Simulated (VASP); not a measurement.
A run of VASP 6.6.1 is set up as follows.

Contents of POSCAR:

```
MnO2
1.0
    4.4004184607      0.0000000000      0.0000000000
    0.0000000000      4.4004184607      0.0000000000
    0.0000000000      0.0000000000      2.8670779400
Mn O
2 4
Direct
    0.5000000000      0.5000000000      0.5000000000
    0.0000000000      0.0000000000      0.0000000000
    0.8049161500      0.1950838500      0.5000000000
    0.6950838500      0.6950838500      0.0000000000
    0.1950838500      0.8049161500      0.5000000000
    0.3049161500      0.3049161500      0.0000000000
```

INCAR.step1

```
SYSTEM = MnO2
PREC = Accurate
ENCUT = 520
ISMEAR = -1
SIGMA = 0.05
LREAL = .FALSE.
LASPH = .TRUE.
NELM = 150
ISPIN = 2
MAGMOM = 4 4 0 0 0 0
LMAXMIX = 4
NBANDS = 38
GGA = PE
ALGO = Normal
EDIFF = 1E-4
LWAVE = .TRUE.
LCHARG = .FALSE.
```

The input INCAR.step2:

```
SYSTEM = MnO2
PREC = Accurate
ENCUT = 520
EDIFF = 1E-6
ISMEAR = -1
SIGMA = 0.05
LREAL = .FALSE.
LASPH = .TRUE.
NELM = 150
ALGO = Normal
ISIF = 2
LWAVE = .FALSE.
LCHARG = .FALSE.
ISPIN = 2
MAGMOM = 4 4 0 0 0 0
LORBIT = 11
LMAXMIX = 4
METAGGA = R2SCAN
LMIXTAU = .TRUE.
NBANDS = 38
ISTART = 1
```

KPOINTS

```
regular mesh
0
G
  5 5 7
  0 0 0
```

Potentials or basis: VASP PAW PBE potentials, release 64 (Mn_pv, O).

Run with:

```sh
$ cat potpaw_PBE.64/Mn_pv/POTCAR potpaw_PBE.64/O/POTCAR > POTCAR
$ cp INCAR.step1 INCAR
$ mpirun -np 1 vasp_std > vasp.out
$ cp INCAR.step2 INCAR
$ mpirun -np 1 vasp_std > vasp.out
```

Problem. Estimate the band gap on the k mesh.

Solution. 0.13 eV.

Problem. What does it give for the largest force?

Solution. 0.018 eV/Å.

Problem. Estimate the pressure.

Solution. 0.3 GPa.

Forces on the atoms (eV/Å):
```
Mn   0.000  0.000  0.000
Mn   0.000  0.000  0.000
O    0.012 -0.012  0.000
O   -0.012 -0.012  0.000
O   -0.012  0.012  0.000
O    0.012  0.012  0.000
```

Caveat: the PAW data sets were made with another functional, which shifts forces and pressure a little; the run started ferromagnetic, and an antiferromagnetic order may lie lower in energy. A k mesh can miss the band edges.

The r2SCAN single point behind this (6 atoms in its input) took 5.7 min of wall time on one MPI rank of Intel Xeon Platinum 8259CL (Skylake/Cascade Lake). The host was shared, so the time is rough.
